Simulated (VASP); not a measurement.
Wanted: the native input for a VASP 6.6.1 run.

```
Task                    : single point
Functional              : PBE
Potentials or basis     : VASP PAW PBE potentials, release 64 (Se, C)
Cutoff                  : 520 eV
k mesh                  : 10 × 10 × 10
Occupations             : fermi-dirac, width 0.1 eV
Spin                    : no spin polarisation
Dipole correction       : no
k mesh for the DOS      : 15 × 15 × 15
Occupations for the DOS : tetrahedron
Further INCAR settings  : ALGO = Normal; EDIFF = 1e-06; NBANDS = 14
```

C2Se:

```
Se C
1.0
     0.00000    2.78808    2.78808
     2.78808    0.00000    2.78808
     2.78808    2.78808    0.00000
Se C
1 2
Direct
  0.00000 0.00000 0.00000
  0.25000 0.25000 0.25000
  0.75000 0.75000 0.75000
```

These files were run (other wordings do the same):

POSCAR

```
C2Se
1.0
    0.0000000000      2.7880800000      2.7880800000
    2.7880800000      0.0000000000      2.7880800000
    2.7880800000      2.7880800000      0.0000000000
Se C
1 2
Direct
    0.0000000000      0.0000000000      0.0000000000
    0.2500000000      0.2500000000      0.2500000000
    0.7500000000      0.7500000000      0.7500000000
```

INCAR.step1

```
  PREC = Accurate
  ENCUT = 520
  EDIFF = 1E-6
  ISMEAR = -1
  SIGMA = 0.1
  LREAL = False
  LASPH = True
  NELM = 120
  ALGO = Normal
  ISIF = 2
  LWAVE = False
  LCHARG = True
  GGA = PE
  NBANDS = 14
  GGA_COMPAT = False
  NEDOS = 2001
  LORBIT = 11
```

KPOINTS.step1

```
regular mesh
0
Gamma
  10 10 10
```

INCAR.step2

```
  PREC = Accurate
  ENCUT = 520
  EDIFF = 1E-6
  ISMEAR = -5
  SIGMA = 0.1
  LREAL = False
  LASPH = True
  NELM = 120
  ALGO = Normal
  ISIF = 2
  LWAVE = False
  LCHARG = False
  GGA = PE
  LORBIT = 10
  NBANDS = 14
  NEDOS = 2001
  ICHARG = 11
  GGA_COMPAT = False
```

KPOINTS.step2

```
regular mesh
0
Gamma
  15 15 15
```

Potentials or basis: VASP PAW PBE potentials, release 64 (Se, C).

Launch:

```console
$ cat potpaw_PBE.64/Se/POTCAR potpaw_PBE.64/C/POTCAR > POTCAR
$ cp INCAR.step1 INCAR
$ cp KPOINTS.step1 KPOINTS
$ mpirun -np 1 vasp_std > vasp.out
$ cp INCAR.step2 INCAR
$ cp KPOINTS.step2 KPOINTS
$ mpirun -np 1 vasp_std > vasp.out
```

It gave:

```yaml
Valence_electrons_inside_the_program's_atomic_spheres: Se 3.55; C 2.07
```

Wall time 2.7 min on 1 thread of Intel Xeon 8481C, on a shared host, peak memory 0.2 GiB.
